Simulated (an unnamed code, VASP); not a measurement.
## Two plane-wave programs on Ti3O

```xyz
8
Lattice="5.1286 0.0000 0.0000 -2.5643 4.4415 0.0000 0.0000 0.0000 4.8541" Properties=species:S:1:pos:R:3 pbc="T T T"
Ti   -1.7225    2.9834    3.6406
Ti   -0.8418    1.4581    1.2135
Ti    3.4449    0.0000    3.6406
Ti    1.7225    2.9834    1.2135
Ti    0.8418    1.4581    3.6406
Ti    1.6837    0.0000    1.2135
O     0.0000    0.0000    2.4271
O     0.0000    0.0000    0.0000
```

Alike in both runs: functional r2SCAN; k mesh 12 × 12 × 8; occupations gaussian, width 0.1 eV; no spin polarisation.

The unnamed code relaxed the structure, and its values are those at the end. VASP's run is a single point on that final structure, the one shown.

```csv
,VASP,unnamed code
version,VASP 6.6.1,unnamed code
potentials or method,"VASP PAW PBE potentials, release 64 (Ti_sv, O)","scalar-relativistic, plane waves, PAW"
plane-wave cutoff (eV),660,500
valence electrons in the cell,84,84
```

```csv
,VASP,unnamed code,unnamed code less VASP
gap on the k mesh at the Fermi level (eV),none,none,-
pressure (GPa),0.9,0.0,-0.87
rms of the force components (eV/Å),0.057,0.001,-0.0562
```

VASP's potentials were made for PBE, not for r2SCAN. A gap of «none» marks a metal or a gap that the smearing closes.

Time and hardware:

- unnamed code: 90 s of wall time on 2 threads of an Intel Xeon 6975P-C (Granite Rapids), started by `dft run input.yaml --threads 2 --pin off --max-ram 5120MiB --backend cpu --events-out ev --progress --plain --runs-dir out`.

Each time is that of a single run on a host shared with other jobs, which can slow it. The unnamed code's time covers its whole relaxation, of 6 steps. The unnamed code was a development build.
